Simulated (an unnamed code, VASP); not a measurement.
**NiO2: VASP beside the unnamed code**

```
Ni O
1.0
     1.41067    0.81445    5.31985
    -1.41067    0.81445    5.31985
     0.00000   -1.62890    5.31985
Ni O
1 2
Direct
  0.00000 0.00000 0.00000
  0.72568 0.72568 0.72568
  0.27432 0.27432 0.27432
```

Alike in both runs: task single point; functional r2SCAN; k mesh 12 × 12 × 12; occupations gaussian, width 0.02 eV; no spin polarisation.

|  | VASP | unnamed code |
| --- | --- | --- |
| version | VASP 6.6.1 | unnamed code |
| potentials or method | VASP PAW PBE potentials, release 64 (Ni, O), cutoff 520 eV | scalar-relativistic, plane waves, PAW |
| valence electrons in the cell | 22 | 30 |

```csv
,VASP,unnamed code,unnamed code less VASP
gap on the k mesh at the Fermi level (eV),1.54,1.60,+0.059
least direct gap on the mesh (eV),1.74,1.81,+0.070
pressure (GPa),-5.7,-6.8,-1.11
"traceless stress, the component that is largest in VASP (GPa)",2.51,2.95,+0.439
rms of the force components (eV/Å),0.135,0.187,+0.0519
```

VASP's potentials were made for PBE, not for r2SCAN. Atom by atom the forces differ by 0.052 eV/Å (rms over components). The functional is the same, so the differences come from potentials, cutoffs and numerics. VASP's potentials hold 22 valence electrons a cell and the unnamed code's 30, so a difference there can come from the potentials and not from the codes.

How long it took:

- unnamed code: 67 s of wall time on 1 thread of an Arm Neoverse V2, started by `dft run input.yaml --threads 1 --pin off --max-ram 2560MiB --backend cpu --events-out ev --progress --plain --runs-dir out`.

Each run was timed once on a host shared with other jobs, which can slow it. A time includes anything else that the run computed. The unnamed code was a development build. These times show the scale of the cost.
